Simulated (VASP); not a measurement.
# LiF (Fm-3m) in VASP: single point with PBE

Aim: the single point of LiF with PBE.

Everything below comes from runs of VASP 6.6.1. Logs are shortened: lines on timing, memory, paths and dates and some standing lists are left out, and cuts for length are marked.

## (1) The cell of the first run

Symmetry: Fm-3m, No. 225, cubic system. The conventional cell has a = 4.522 Å, b = 4.522 Å, c = 4.522 Å, α = 90.00°, β = 90.00°, γ = 90.00°. Within 3.0 Å of Li (site symmetry m-3m) lie 6 F at 2.26 Å. F (site symmetry m-3m) has 6 Li at 2.26 Å within 3.0 Å.

## (2) Single point, PBE

Input file INCAR:

```
  PREC = Accurate
  ENCUT = 750
  EDIFF = 1E-6
  ISMEAR = -1
  SIGMA = 0.1
  LREAL = F
  LASPH = T
  NELM = 120
  ALGO = Normal
  ISIF = 2
  LWAVE = F
  LCHARG = F
  GGA = PE
  NBANDS = 12
  GGA_COMPAT = F
```

Input file KPOINTS:

```
regular mesh
0
Gamma
  10 10 10
```

Input file POSCAR:

```
LiF
1.0
    0.0000000000      2.2609980000      2.2609980000
    2.2609980000      0.0000000000      2.2609980000
    2.2609980000      2.2609980000      0.0000000000
Li F
1 1
Direct
    0.0000000000      0.0000000000      0.0000000000
    0.5000000000      0.5000000000      0.5000000000
```

Potentials or basis: VASP PAW PBE potentials, release 64 (Li_sv, F).

Launch:

```sh
$ cat potpaw_PBE.64/Li_sv/POTCAR potpaw_PBE.64/F/POTCAR > POTCAR
$ mpirun -np 1 vasp_std > vasp.out
```

OUTCAR:

```text
PREC = Accurate
   ENCUT = 750
   EDIFF = 1E-6
   ISMEAR = -1
   LREAL = F
   LASPH = T
   NELM = 120
   ISIF = 2
   GGA = PE

 ion  position               nearest neighbor table
   1  0.000  0.000  0.000-
   2  0.500  0.500  0.500-

  LATTYP: Found a face centered cubic cell.
 ALAT       =     4.5219960000

  Lattice vectors:

 A1 = (   0.0000000000,   2.2609980000,   2.2609980000)
 A2 = (   2.2609980000,   0.0000000000,   2.2609980000)
 A3 = (   2.2609980000,   2.2609980000,   0.0000000000)

Analysis of symmetry for initial positions (statically):
=====================================================================
 Subroutine PRICEL returns:
 Original cell was already a primitive cell.

 Routine SETGRP: Setting up the symmetry group for a
 face centered cubic supercell.

 Subroutine GETGRP returns: Found 48 space group operations
 (whereof 48 operations were pure point group operations)
 out of a pool of 48 trial point group operations.

The static configuration has the point symmetry O_h .

Analysis of symmetry for dynamics (positions and initial velocities):
=====================================================================
 Subroutine PRICEL returns:
 Original cell was already a primitive cell.

 Routine SETGRP: Setting up the symmetry group for a
 face centered cubic supercell.

 Subroutine GETGRP returns: Found 48 space group operations
 (whereof 48 operations were pure point group operations)
 out of a pool of 48 trial point group operations.

The dynamic configuration has the point symmetry O_h .

 Subroutine INISYM returns: Found 48 space group operations
 (whereof 48 operations are pure point group operations),
 and found     1 'primitive' translations

----------------------------------------------------------------------------------------

                                     Primitive cell

  volume of cell :      23.1169

  direct lattice vectors                    reciprocal lattice vectors
     0.000000000  2.260998000  2.260998000    -0.221141284  0.221141284  0.221141284
     2.260998000  0.000000000  2.260998000     0.221141284 -0.221141284  0.221141284
     2.260998000  2.260998000  0.000000000     0.221141284  0.221141284 -0.221141284

  length of vectors
     3.197534036  3.197534036  3.197534036     0.383027939  0.383027939  0.383027939

  position of ions in fractional coordinates (direct lattice)
     0.000000000  0.000000000  0.000000000
     0.500000000  0.500000000  0.500000000

  ion indices of the primitive-cell ions
   primitive index   ion index
                 1           1
                 2           2

----------------------------------------------------------------------------------------

 KPOINTS: regular mesh

Automatic generation of k-mesh.
 Grid dimensions read from file:
 generate k-points for:   10   10   10

 Generating k-lattice:

  Cartesian coordinates                     Fractional coordinates (reciprocal lattice)
    -0.022114128  0.022114128  0.022114128     0.100000000  0.000000000  0.000000000
     0.022114128 -0.022114128  0.022114128     0.000000000  0.100000000  0.000000000
     0.022114128  0.022114128 -0.022114128     0.000000000  0.000000000  0.100000000

  Length of vectors
     0.038302794  0.038302794  0.038302794

  Shift w.r.t. Gamma in fractional coordinates (k-lattice)
     0.000000000  0.000000000  0.000000000

 Subroutine IBZKPT returns following result:
 ===========================================

 Found     47 irreducible k-points:

 Following reciprocal coordinates:
            Coordinates               Weight
  0.000000  0.000000  0.000000      1.000000
  0.100000  0.000000  0.000000      8.000000
  0.200000  0.000000  0.000000      8.000000
  0.300000  0.000000  0.000000      8.000000
  0.400000  0.000000  0.000000      8.000000
  0.500000  0.000000  0.000000      4.000000
[... 16 lines left out ...]
  0.300000  0.300000  0.000000      6.000000
  0.400000  0.300000  0.000000     24.000000
 [... further k-points ...]
   k-points           NKPTS =     47   k-points in BZ     NKDIM =     47   number of bands    NBANDS=     12
   number of dos      NEDOS =    301   number of ions     NIONS =      2
   total plane-waves  NPLWV =  27000
   dimension x,y,z NGX =    30 NGY =   30 NGZ =   30
   dimension x,y,z NGXF=    60 NGYF=   60 NGZF=   60
   ions per type =               1   1
   NGX,Y,Z   is equivalent  to a cutoff of  15.60, 15.60, 15.60 a.u.
   NGXF,Y,Z  is equivalent  to a cutoff of  31.20, 31.20, 31.20 a.u.
 SYSTEM =  unknown system
   PREC   = accura    normal or accurate (medium, high low for compatibility)
   ISTART =      0    job   : 0-new  1-cont  2-samecut
   ICHARG =      2    charge: 1-file 2-atom 10-const
   ISPIN  =      1    spin polarized calculation?
   LNONCOLLINEAR =      F non collinear calculations
   LSORBIT =      F    spin-orbit coupling
   LASPH  =      T    aspherical Exc in radial PAW
   ENCUT  =  750.0 eV  55.12 Ry    7.42 a.u.   7.14  7.14  7.14*2*pi/ulx,y,z
   NELM   =    120;   NELMIN=  2; NELMDL= -5     # of ELM steps
   EDIFF  = 0.1E-05   stopping-criterion for ELM
   LREAL  =      F    real-space projection
   EDIFFG = 0.1E-04   stopping-criterion for IOM
   NSW    =      0    number of steps for IOM
   IBRION =     -1    ionic relax: 0-MD 1-quasi-New 2-CG
   NFREE  =      0    steps in history (QN), initial steepest desc. (CG)
   ISIF   =      2    stress and relaxation
   ISYM   =      2    0-nonsym 1-usesym 2-fastsym
   POTIM  = 0.5000    time-step for ionic-motion
   TEBEG  =    0.0;   TEEND  =   0.0 temperature during run
   PSTRESS=    0.0 pullay stress
   NELECT =      10.0000    total number of electrons
   NUPDOWN=      -1.0000    fix difference up-down
   EMIN   =  10.00;   EMAX   =-10.00  energy-range for DOS
   EFERMI =   0.00;   METHOD = LEGACY
   ISMEAR =    -1;   SIGMA  =   0.10  broadening in eV -4-tet -1-fermi 0-gaus
   EFERMI_NEDOS =   21; number of points for ismear=-14 and -15
   IALGO  =     38    algorithm
   IMIX   =      4    mixing-type and parameters
     AMIX     =   0.40;   BMIX     =  1.00
     AMIX_MAG =   1.60;   BMIX_MAG =  1.00
  volume/ion in A,a.u.               =      11.56        78.00
  Fermi-wavevector in a.u.,A,eV,Ry     =   1.238125  2.339718 20.857114  1.532955
  Thomas-Fermi vector in A             =   2.372664
   LORBIT       =      0    0 simple, 1 ext, 2 COOP (PROOUT), +10 PAW based schemes
   GGA     = PE    functional components
   LHFCALC =     F    Hartree Fock is set to
   AEXX    =    0.0000 exact exchange contribution
   IVDW    =     0    specifies the selected vdW correction
   LEPSILON=     F    determine dielectric tensor
   LRPA    =     F    only Hartree local field effects (RPA)
 non-spin polarized calculation
  energy-cutoff  :      750.00
  volume of cell :       23.12
 maximum number of plane-waves:      1091
 NGX is ok and might be reduce to    30

 number of electron      10.0000002 magnetization

 Free energy of the ion-electron system (eV)
  ---------------------------------------------------
  ext. energy  EPLUGINS =         0.00000000
  ---------------------------------------------------
  free energy    TOTEN  =        -9.35674655 eV

  energy without entropy =       -9.35674655  energy(sigma->0) =       -9.35674655

 E-fermi :  -0.2609     XC(G=0):  -8.4057

 val. band max:       -2.6790340915   @ k =   0.0000   0.0000   0.0000
 cond. band min:       3.9137484774   @ k =   0.0000   0.0000   0.0000
 fundamental gap:      6.5927825689
 Fermi energy:        -0.2608902826

 k-point     1 :       0.0000    0.0000    0.0000
  band No.  band energies     occupation
      1     -44.6357      2.00000
      2     -21.8937      2.00000
      3      -2.6790      2.00000
      4      -2.6790      2.00000
      5      -2.6790      2.00000
      6       3.9137      0.00000
      7      17.0099      0.00000
      8      17.0099      0.00000
      9      17.0099      0.00000
     10      18.3526      0.00000
     11      18.3526      0.00000
     12      18.3526      0.00000

 k-point     2 :       0.1000    0.0000    0.0000
  band No.  band energies     occupation
      1     -44.6345      2.00000
      2     -21.8742      2.00000
      3      -2.8738      2.00000
      4      -2.6924      2.00000
      5      -2.6924      2.00000
      6       4.1895      0.00000
      7      15.3475      0.00000
      8      16.2885      0.00000
      9      16.2885      0.00000
     10      18.6625      0.00000
     11      19.0193      0.00000
     12      19.0193      0.00000

 k-point     3 :       0.2000    0.0000    0.0000
  band No.  band energies     occupation
      1     -44.6315      2.00000
      2     -21.8226      2.00000
      3      -3.3314      2.00000
      4      -2.7269      2.00000
      5      -2.7269      2.00000
      6       4.8651      0.00000
      7      13.2278      0.00000
      8      15.2100      0.00000
      9      15.2100      0.00000
     10      19.2860      0.00000
     11      20.1083      0.00000
     12      20.1083      0.00000

 k-point     4 :       0.3000    0.0000    0.0000
  band No.  band energies     occupation
      1     -44.6277      2.00000
      2     -21.7577      2.00000
      3      -3.8240      2.00000
      4      -2.7685      2.00000
      5      -2.7685      2.00000
      6       5.6377      0.00000
      7      11.6353      0.00000
      8      14.2997      0.00000
      9      14.2997      0.00000
     10      20.2127      0.00000
     11      21.3044      0.00000
     12      21.3044      0.00000

 k-point     5 :       0.4000    0.0000    0.0000
  band No.  band energies     occupation
      1     -44.6246      2.00000
      2     -21.7042      2.00000
      3      -4.1818      2.00000
      4      -2.8011      2.00000
      5      -2.8011      2.00000
      6       6.2225      0.00000
      7      10.6895      0.00000
      8      13.7093      0.00000
      9      13.7093      0.00000
     10      21.3015      0.00000
     11      22.3521      0.00000
     12      22.3521      0.00000
[... 228 lines left out ...]
      1     -44.6236      2.00000
      2     -21.6781      2.00000
      3      -3.9684      2.00000
      4      -3.3557      2.00000
      5      -2.8212      2.00000
      6       6.9664      0.00000
      7      10.6081      0.00000
      8      13.0096      0.00000
      9      13.7887      0.00000
     10      21.1763      0.00000
     11      21.6120      0.00000
     12      22.0838      0.00000

 k-point    22 :      -0.2000    0.2000    0.0000
  band No.  band energies     occupation
      1     -44.6264      2.00000
      2     -21.7320      2.00000
      3      -3.7392      2.00000
      4      -3.1807      2.00000
      5      -2.7432      2.00000
      6       6.1346      0.00000
      7      11.5311      0.00000
      8      13.4625      0.00000
      9      14.2814      0.00000
     10      20.3478      0.00000
     11      20.6910      0.00000
     12      22.1871      0.00000

 k-point    23 :       0.3000    0.3000    0.0000
  band No.  band energies     occupation
      1     -44.6253      2.00000
      2     -21.7008      2.00000
      3      -3.8832      2.00000
      4      -3.0694      2.00000
      5      -3.0694      2.00000
      6       6.7434      0.00000
      7      13.0469      0.00000
      8      13.2626      0.00000
      9      14.1625      0.00000
     10      14.1625      0.00000
     11      24.5100      0.00000
     12      26.5263      0.00000

 k-point    24 :       0.4000    0.3000    0.0000
  band No.  band energies     occupation
      1     -44.6229      2.00000
      2     -21.6536      2.00000
      3      -4.1172      2.00000
      4      -3.1952      2.00000
      5      -3.1282      2.00000
      6       7.5545      0.00000
      7      11.9197      0.00000
      8      12.4609      0.00000
      9      13.9350      0.00000
     10      15.0606      0.00000
     11      24.1177      0.00000
     12      26.4945      0.00000

 [... further k-points ...]

------------------------ aborting loop because EDIFF is reached ----------------------------------------

  FORCE on cell =-STRESS in cart. coord.  units (eV):
  Direction    XX          YY          ZZ          XY          YZ          ZX
  --------------------------------------------------------------------------------------
  -------------------------------------------------------------------------------------
  Total       -1.6591324     -1.6591324     -1.6591324      0.0000000     -0.0000000     -0.0000000
  in kB     -114.9902708   -114.9902708   -114.9902708      0.0000000     -0.0000000     -0.0000000
  external PRESSURE =    -114.9902708 kB  Pullay stress =       0.0000000 kB

 VOLUME and BASIS-vectors are now :
 -----------------------------------------------------------------------------
  energy-cutoff  :      750.00
  volume of cell :       23.12
      direct lattice vectors                 reciprocal lattice vectors
     0.000000000  2.260998000  2.260998000    -0.221141284  0.221141284  0.221141284
     2.260998000  0.000000000  2.260998000     0.221141284 -0.221141284  0.221141284
     2.260998000  2.260998000  0.000000000     0.221141284  0.221141284 -0.221141284

 POSITION                                       TOTAL-FORCE (eV/Angst)
 -----------------------------------------------------------------------------------
      0.00000      0.00000      0.00000         0.000000     -0.000000      0.000000
      2.26100      2.26100      2.26100        -0.000000      0.000000      0.000000
 -----------------------------------------------------------------------------------
    total drift:                                0.000000      0.000000      0.000000

  FREE ENERGIE OF THE ION-ELECTRON SYSTEM (eV)
  ---------------------------------------------------
  free  energy   TOTEN  =        -9.3567465483 eV

  energy  without entropy=       -9.3567465482  energy(sigma->0) =       -9.35674655
```

It took 23 s on 1 thread of AMD EPYC 7R13, shared host; peak memory 0.17 GiB.

What came out:

```yaml
Free_energy: -9.3567 eV
Pressure: -11.5 GPa
Band_gap_on_the_k_mesh: 6.59 eV
```

Caveat: the cell stands under tension. A k mesh can miss the band edges.
